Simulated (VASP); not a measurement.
# Be3Cr (Pm-3m) in VASP: notebook

Be3Cr is run at these levels: PBE, PBE+D4; tasks: single point, relaxation of cell and atoms.

Everything below comes from runs of VASP 6.6.1. Logs are shortened: lines on timing, memory, paths and dates and some standing lists are left out, and cuts for length are marked.

## 1. The cell of the first run

Symmetry: Pm-3m, No. 221, cubic system. The conventional cell has a = 3.273 Å, b = 3.273 Å, c = 3.273 Å, α = 90.00°, β = 90.00°, γ = 90.00°. Be (site symmetry 4/mmm) has 8 Be at 2.31 Å and 4 Cr at 2.31 Å within 3.1 Å. Cr (site symmetry m-3m) has 12 Be at 2.31 Å within 3.1 Å.

## 2. Single point, PBE

Contents of INCAR:

```
  PREC = Accurate
  ENCUT = 520
  EDIFF = 1E-6
  ISMEAR = 0
  SIGMA = 0.1
  LREAL = F
  LASPH = T
  NELM = 100
  ALGO = Fast
  ISIF = 2
  LWAVE = F
  LCHARG = F
  GGA = PE
  NBANDS = 17
```

Contents of KPOINTS:

```
Automatic mesh
0
Gamma
  14 14 14
```

Contents of POSCAR:

```
Be3Cr
1.0
    3.2732461613      0.0000000000      0.0000000000
    0.0000000000      3.2732461613      0.0000000000
    0.0000000000      0.0000000000      3.2732461613
Be Cr
3 1
Direct
    0.0000000000      0.5000000000      0.5000000000
    0.5000000000      0.0000000000      0.5000000000
    0.5000000000      0.5000000000      0.0000000000
    0.0000000000      0.0000000000      0.0000000000
```

Potentials or basis: VASP PAW PBE potentials, release 64 (Be, Cr_pv).

Run with:

```console
$ cat potpaw_PBE.64/Be/POTCAR potpaw_PBE.64/Cr_pv/POTCAR > POTCAR
$ mpirun -np 1 vasp_std > vasp.out
```

OUTCAR:

```text
PREC = Accurate
   ENCUT = 520
   EDIFF = 1E-6
   ISMEAR = 0
   LREAL = F
   LASPH = T
   NELM = 100
   ISIF = 2
   GGA = PE

 ion  position               nearest neighbor table
   1  0.000  0.500  0.500-   2 2.31   3 2.31   4 2.31   3 2.31   4 2.31   2 2.31   4 2.31   4 2.31
                             2 2.31   3 2.31   3 2.31   2 2.31
   2  0.500  0.000  0.500-   1 2.31   3 2.31   4 2.31   3 2.31   4 2.31   1 2.31   3 2.31   3 2.31
                             1 2.31   4 2.31   4 2.31   1 2.31
   3  0.500  0.500  0.000-   1 2.31   2 2.31   4 2.31   1 2.31   2 2.31   2 2.31   4 2.31   2 2.31
                             1 2.31   4 2.31   1 2.31   4 2.31
   4  0.000  0.000  0.000-   1 2.31   2 2.31   3 2.31   1 2.31   2 2.31   1 2.31   3 2.31   1 2.31
                             2 2.31   3 2.31   2 2.31   3 2.31

  LATTYP: Found a simple cubic cell.
 ALAT       =     3.2732461613

  Lattice vectors:

 A1 = (   3.2732461613,   0.0000000000,   0.0000000000)
 A2 = (   0.0000000000,   3.2732461613,   0.0000000000)
 A3 = (   0.0000000000,   0.0000000000,   3.2732461613)

Analysis of symmetry for initial positions (statically):
=====================================================================
 Subroutine PRICEL returns:
 Original cell was already a primitive cell.

 Routine SETGRP: Setting up the symmetry group for a
 simple cubic supercell.

 Subroutine GETGRP returns: Found 48 space group operations
 (whereof 48 operations were pure point group operations)
 out of a pool of 48 trial point group operations.

The static configuration has the point symmetry O_h .

Analysis of symmetry for dynamics (positions and initial velocities):
=====================================================================
 Subroutine PRICEL returns:
 Original cell was already a primitive cell.

 Routine SETGRP: Setting up the symmetry group for a
 simple cubic supercell.

 Subroutine GETGRP returns: Found 48 space group operations
 (whereof 48 operations were pure point group operations)
 out of a pool of 48 trial point group operations.

The dynamic configuration has the point symmetry O_h .

 Subroutine INISYM returns: Found 48 space group operations
 (whereof 48 operations are pure point group operations),
 and found     1 'primitive' translations

----------------------------------------------------------------------------------------

                                     Primitive cell

  volume of cell :      35.0700

  direct lattice vectors                    reciprocal lattice vectors
     3.273246161  0.000000000  0.000000000     0.305507118  0.000000000  0.000000000
     0.000000000  3.273246161  0.000000000     0.000000000  0.305507118  0.000000000
     0.000000000  0.000000000  3.273246161     0.000000000  0.000000000  0.305507118

  length of vectors
     3.273246161  3.273246161  3.273246161     0.305507118  0.305507118  0.305507118

  position of ions in fractional coordinates (direct lattice)
     0.000000000  0.500000000  0.500000000
     0.500000000  0.000000000  0.500000000
     0.500000000  0.500000000  0.000000000
     0.000000000  0.000000000  0.000000000

  ion indices of the primitive-cell ions
   primitive index   ion index
                 1           1
                 2           2
                 3           3
                 4           4

----------------------------------------------------------------------------------------

 KPOINTS: Automatic mesh

Automatic generation of k-mesh.
 Grid dimensions read from file:
 generate k-points for:   14   14   14

 Generating k-lattice:

  Cartesian coordinates                     Fractional coordinates (reciprocal lattice)
     0.021821937  0.000000000  0.000000000     0.071428571  0.000000000  0.000000000
     0.000000000  0.021821937  0.000000000     0.000000000  0.071428571  0.000000000
     0.000000000  0.000000000  0.021821937     0.000000000  0.000000000  0.071428571

  Length of vectors
     0.021821937  0.021821937  0.021821937

  Shift w.r.t. Gamma in fractional coordinates (k-lattice)
     0.000000000  0.000000000  0.000000000

 Subroutine IBZKPT returns following result:
 ===========================================

 Found    120 irreducible k-points:

 Following reciprocal coordinates:
            Coordinates               Weight
  0.000000  0.000000  0.000000      1.000000
  0.071429  0.000000  0.000000      6.000000
  0.142857  0.000000  0.000000      6.000000
  0.214286  0.000000  0.000000      6.000000
  0.285714  0.000000  0.000000      6.000000
  0.357143  0.000000  0.000000      6.000000
[... 16 lines left out ...]
  0.285714  0.214286  0.000000     24.000000
  0.357143  0.214286  0.000000     24.000000
 [... further k-points ...]
   k-points           NKPTS =    120   k-points in BZ     NKDIM =    120   number of bands    NBANDS=     17
   number of dos      NEDOS =    301   number of ions     NIONS =      4
   total plane-waves  NPLWV =  13824
   dimension x,y,z NGX =    24 NGY =   24 NGZ =   24
   dimension x,y,z NGXF=    48 NGYF=   48 NGZF=   48
   ions per type =               3   1
   NGX,Y,Z   is equivalent  to a cutoff of  12.19, 12.19, 12.19 a.u.
   NGXF,Y,Z  is equivalent  to a cutoff of  24.38, 24.38, 24.38 a.u.
 SYSTEM =  unknown system
   PREC   = accura    normal or accurate (medium, high low for compatibility)
   ISTART =      0    job   : 0-new  1-cont  2-samecut
   ICHARG =      2    charge: 1-file 2-atom 10-const
   ISPIN  =      1    spin polarized calculation?
   LNONCOLLINEAR =      F non collinear calculations
   LSORBIT =      F    spin-orbit coupling
   LASPH  =      T    aspherical Exc in radial PAW
   ENCUT  =  520.0 eV  38.22 Ry    6.18 a.u.   6.09  6.09  6.09*2*pi/ulx,y,z
   NELM   =    100;   NELMIN=  2; NELMDL= -5     # of ELM steps
   EDIFF  = 0.1E-05   stopping-criterion for ELM
   LREAL  =      F    real-space projection
   EDIFFG = 0.1E-04   stopping-criterion for IOM
   NSW    =      0    number of steps for IOM
   IBRION =     -1    ionic relax: 0-MD 1-quasi-New 2-CG
   NFREE  =      0    steps in history (QN), initial steepest desc. (CG)
   ISIF   =      2    stress and relaxation
   ISYM   =      2    0-nonsym 1-usesym 2-fastsym
   POTIM  = 0.5000    time-step for ionic-motion
   TEBEG  =    0.0;   TEEND  =   0.0 temperature during run
   PSTRESS=    0.0 pullay stress
   NELECT =      18.0000    total number of electrons
   NUPDOWN=      -1.0000    fix difference up-down
   EMIN   =  10.00;   EMAX   =-10.00  energy-range for DOS
   EFERMI =   0.00;   METHOD = LEGACY
   ISMEAR =     0;   SIGMA  =   0.10  broadening in eV -4-tet -1-fermi 0-gaus
   EFERMI_NEDOS =   21; number of points for ismear=-14 and -15
   IALGO  =     68    algorithm
   IMIX   =      4    mixing-type and parameters
     AMIX     =   0.40;   BMIX     =  1.00
     AMIX_MAG =   1.60;   BMIX_MAG =  1.00
  volume/ion in A,a.u.               =       8.77        59.17
  Fermi-wavevector in a.u.,A,eV,Ry     =   1.310751  2.476961 23.375751  1.718069
  Thomas-Fermi vector in A             =   2.441260
   LORBIT       =      0    0 simple, 1 ext, 2 COOP (PROOUT), +10 PAW based schemes
   GGA     = PE    functional components
   LHFCALC =     F    Hartree Fock is set to
   AEXX    =    0.0000 exact exchange contribution
   IVDW    =     0    specifies the selected vdW correction
   LEPSILON=     F    determine dielectric tensor
   LRPA    =     F    only Hartree local field effects (RPA)
 non-spin polarized calculation
 RMM-DIIS sequential band-by-band and
 Gauss-broadening in eV      SIGMA  =   0.10
  energy-cutoff  :      520.00
  volume of cell :       35.07
 maximum number of plane-waves:       968
   NGX = 13   NGY = 13   NGZ = 13

 number of electron      17.9999979 magnetization

 Free energy of the ion-electron system (eV)
  ---------------------------------------------------
  ext. energy  EPLUGINS =         0.00000000
  ---------------------------------------------------
  free energy    TOTEN  =       -21.33102953 eV

  energy without entropy =      -21.32689892  energy(sigma->0) =      -21.32896423

 E-fermi :   7.6609     XC(G=0): -11.6133

 val. band max:        7.6509283493   @ k =   0.5000   0.5000   0.2143
 cond. band min:       7.6625523190   @ k =   0.0714   0.0714   0.0000
 fundamental gap:      0.0116239697
 Fermi energy:         7.6609112342

 k-point     1 :       0.0000    0.0000    0.0000
  band No.  band energies     occupation
      1     -34.9752      2.00000
      2     -34.9752      2.00000
      3     -34.9752      2.00000
      4      -1.9820      2.00000
      5       5.6328      2.00000
      6       5.6328      2.00000
[... 9 lines left out ...]
     16      16.9397      0.00000
     17      16.9397      0.00000

 k-point     2 :       0.0714    0.0000    0.0000
  band No.  band energies     occupation
      1     -34.9773      2.00000
      2     -34.9750      2.00000
      3     -34.9750      2.00000
      4      -1.9211      2.00000
      5       5.4711      2.00000
      6       5.6257      2.00000
[... 9 lines left out ...]
     16      16.9043      0.00000
     17      16.9553      0.00000

 k-point     3 :       0.1429    0.0000    0.0000
  band No.  band energies     occupation
      1     -34.9830      2.00000
      2     -34.9744      2.00000
      3     -34.9744      2.00000
      4      -1.7394      2.00000
      5       4.9762      2.00000
      6       5.6060      2.00000
[... 9 lines left out ...]
     16      16.8009      0.00000
     17      17.0177      0.00000

 k-point     4 :       0.2143    0.0000    0.0000
  band No.  band energies     occupation
      1     -34.9912      2.00000
      2     -34.9735      2.00000
      3     -34.9735      2.00000
      4      -1.4400      2.00000
      5       4.2247      2.00000
      6       5.5775      2.00000
[... 9 lines left out ...]
     16      16.9844      0.00000
     17      18.2066      0.00000
[... 343 lines left out ...]
      1     -34.9899      2.00000
      2     -34.9895      2.00000
      3     -34.9719      2.00000
      4      -0.9128      2.00000
      5       4.2062      2.00000
      6       4.6712      2.00000
[... 9 lines left out ...]
     16      17.3917      0.00000
     17      17.8869      0.00000

 k-point    23 :       0.2857    0.2143    0.0000
  band No.  band energies     occupation
      1     -34.9989      2.00000
      2     -34.9888      2.00000
      3     -34.9709      2.00000
      4      -0.5146      2.00000
      5       3.5530      2.00000
      6       4.7156      2.00000
[... 9 lines left out ...]
     16      17.2593      0.00000
     17      17.8078      0.00000

 k-point    24 :       0.3571    0.2143    0.0000
  band No.  band energies     occupation
      1     -35.0073      2.00000
      2     -34.9881      2.00000
      3     -34.9701      2.00000
      4      -0.0169      2.00000
      5       2.7706      2.00000
      6       4.8781      2.00000
[... 9 lines left out ...]
     16      17.2711      0.00000
     17      18.4575      0.00000

 [... further k-points ...]

------------------------ aborting loop because EDIFF is reached ----------------------------------------

  FORCE on cell =-STRESS in cart. coord.  units (eV):
  Direction    XX          YY          ZZ          XY          YZ          ZX
  --------------------------------------------------------------------------------------
  -------------------------------------------------------------------------------------
  Total        0.0208431      0.0208431      0.0208431      0.0000000      0.0000000     -0.0000000
  in kB        0.9522202      0.9522202      0.9522202      0.0000000      0.0000000     -0.0000000
  external PRESSURE =       0.9522202 kB  Pullay stress =       0.0000000 kB

 VOLUME and BASIS-vectors are now :
 -----------------------------------------------------------------------------
  energy-cutoff  :      520.00
  volume of cell :       35.07
      direct lattice vectors                 reciprocal lattice vectors
     3.273246161  0.000000000  0.000000000     0.305507118  0.000000000  0.000000000
     0.000000000  3.273246161  0.000000000     0.000000000  0.305507118  0.000000000
     0.000000000  0.000000000  3.273246161     0.000000000  0.000000000  0.305507118

 POSITION                                       TOTAL-FORCE (eV/Angst)
 -----------------------------------------------------------------------------------
      0.00000      1.63662      1.63662         0.000000      0.000000      0.000000
      1.63662      0.00000      1.63662         0.000000      0.000000      0.000000
      1.63662      1.63662      0.00000         0.000000      0.000000      0.000000
      0.00000      0.00000      0.00000         0.000000      0.000000      0.000000
 -----------------------------------------------------------------------------------
    total drift:                                0.000000      0.000000      0.000000

  FREE ENERGIE OF THE ION-ELECTRON SYSTEM (eV)
  ---------------------------------------------------
  free  energy   TOTEN  =       -21.3310295340 eV

  energy  without entropy=      -21.3268989211  energy(sigma->0) =      -21.32896423
```

It took 24 s on 1 thread of Intel Xeon 6975P-C (Granite Rapids), shared host; peak memory 0.19 GiB.

What came out:

```
Free energy            : -21.3310 eV
Pressure               : 0.1 GPa
Band gap on the k mesh : zero (bands 9 and 10 overlap by 2.55 eV)
```

Caveat: the run has no spin polarisation. Spin polarisation is off, so any magnetic state and its effect on volume and gap are missing.

## 3. Single point, PBE+D4

Contents of INCAR:

```
SYSTEM = Be3Cr
ALGO     = Normal         ! electronic algorithm
EDIFF    = 1E-6           ! SCF threshold, eV
ENCUT    = 520            ! plane-wave cutoff, eV
GGA      = PE             ! functional
ISIF     = 2              ! what is computed and relaxed
ISMEAR   = 0              ! smearing method
IVDW     = 13             ! dispersion correction
LASPH    = .TRUE.         ! aspherical terms in the spheres
LCHARG   = .TRUE.         ! write CHGCAR
LELF     = .TRUE.         ! ELF
LREAL    = .FALSE.        ! projectors in reciprocal space
LVHAR    = .TRUE.       
LWAVE    = .FALSE.        ! write WAVECAR
NBANDS   = 17             ! bands
NELM     = 100            ! most SCF steps
PREC     = Accurate       ! precision mode
SIGMA    = 0.1            ! smearing width, eV
```

Contents of KPOINTS:

```
k-points
0
G
  14 14 14
  0 0 0
```

POSCAR is that of step 2.

Potentials or basis: VASP PAW PBE potentials, release 64 (Be, Cr_pv).

Run with:

```console
$ cat potpaw_PBE.64/Be/POTCAR potpaw_PBE.64/Cr_pv/POTCAR > POTCAR
$ mpirun -np 1 vasp_std > vasp.out
```

Run time: 20 s. Hardware: 1 thread of Intel Xeon 6975P-C (Granite Rapids), shared host; peak memory 0.18 GiB.

The run converged. Its results:

```yaml
Free_energy: -22.0704 eV
Pressure: -2.8 GPa
Band_gap_on_the_k_mesh: zero (bands 9 and 10 overlap by 2.55 eV)
Dispersion_energy_per_atom: -0.185 eV
```

Levels at points of the mesh, in eV from the Fermi level:
```
           k point  band 6  band 7  band 8  band 9  band 10  band 11  band 12  band 13
(0.00, 0.00, 0.00)   -2.03   -0.23   -0.23   -0.23     0.25     0.25     0.25     6.77
(0.50, 0.00, 0.00)   -2.17   -1.88   -1.88    0.36     0.93     4.24     4.24     5.38
(0.50, 0.50, 0.00)   -3.54   -3.54   -1.14   -1.14     0.89     1.60     1.60     5.23
(0.50, 0.50, 0.50)   -2.85   -2.85   -2.19   -2.19    -2.19     1.01     1.01     5.37
```

Caveat: the run has no spin polarisation.

## 4. Relaxation of cell and atoms, PBE

Contents of INCAR:

```
SYSTEM = Be3Cr
PREC = Accurate ; ENCUT = 600
EDIFF = 1E-7 ; ISMEAR = 0
SIGMA = 0.1 ; LREAL = .FALSE.
LASPH = .TRUE. ; NELM = 80
ALGO = Fast ; ISIF = 3
LWAVE = .FALSE. ; LCHARG = .FALSE.
GGA = PE ; IBRION = 2
NSW = 100 ; EDIFFG = -0.01
```

Contents of KPOINTS:

```
Automatic mesh
0
G
  14 14 14
  0 0 0
```

Contents of POSCAR:

```
Be3Cr
1.0
    3.2722862912      0.0000000000      0.0000000000
    0.0000000000      3.2722862912      0.0000000000
    0.0000000000      0.0000000000      3.2722862912
Be Cr
3 1
Direct
    0.0000000000      0.5000000000      0.5000000000
    0.5000000000      0.0000000000      0.5000000000
    0.5000000000      0.5000000000      0.0000000000
    0.0000000000      0.0000000000      0.0000000000
```

Run with:

```console
$ cat potpaw_PBE.64/Be/POTCAR potpaw_PBE.64/Cr_pv/POTCAR > POTCAR
$ mpirun -np 1 vasp_std > vasp.out
```

Wall time 39 s (1 thread of Intel Xeon 6975P-C (Granite Rapids), shared host); peak memory 0.2 GiB.

It converged, with:

* Free energy: -21.3310 eV
* Pressure after relaxing: 0.2 GPa
* Band gap on the k mesh: zero (bands 9 and 10 overlap by 2.55 eV)

Final structure:
```
CELL_PARAMETERS angstrom
3.27229 0.00000 0.00000
0.00000 3.27229 0.00000
0.00000 0.00000 3.27229
ATOMIC_POSITIONS crystal
Be 0.00000 0.50000 0.50000
Be 0.50000 0.00000 0.50000
Be 0.50000 0.50000 0.00000
Cr 0.00000 0.00000 0.00000
```

Levels at points of the mesh, in eV from the Fermi level:
| k point | band 7 | band 8 | band 9 | band 10 | band 11 | band 12 |
| --- | --- | --- | --- | --- | --- | --- |
| (0.00, 0.00, 0.00) | -0.23 | -0.23 | -0.23 | 0.25 | 0.25 | 0.25 |
| (0.50, 0.00, 0.00) | -1.88 | -1.88 | 0.36 | 0.93 | 4.24 | 4.24 |
| (0.50, 0.50, 0.00) | -3.54 | -1.14 | -1.14 | 0.89 | 1.60 | 1.61 |
| (0.50, 0.50, 0.50) | -2.86 | -2.19 | -2.19 | -2.19 | 1.01 | 1.01 |

Caveat: the relaxation stopped at its first step, so nothing moved; the run has no spin polarisation. Spin polarisation is off, so any magnetic state and its effect on volume and gap are missing.

## 5. The runs side by side

| task | level | cell | cutoff (eV) | gap on the mesh (eV) | pressure (GPa) |
| --- | --- | --- | --- | --- | --- |
| single point | PBE | a = 3.273 Å, 4 atoms | 520 | none | 0.1 |
| single point | PBE+D4 | a = 3.273 Å, 4 atoms | 520 | none | -2.8 |
| relaxation of cell and atoms | PBE | relaxed from a = 3.272 Å, 4 atoms | 600 | none | 0.2 |

Alike in all rows: potentials or basis VASP PAW PBE potentials, release 64 (Be, Cr_pv); no spin polarisation; k mesh 14 × 14 × 14; smearing gaussian 0.1 eV.

Caveats: the run has no spin polarisation; the relaxation stopped at its first step, so nothing moved (at least some runs).

Total energies depend on the potentials used, so only differences within one code and one set of settings carry meaning.
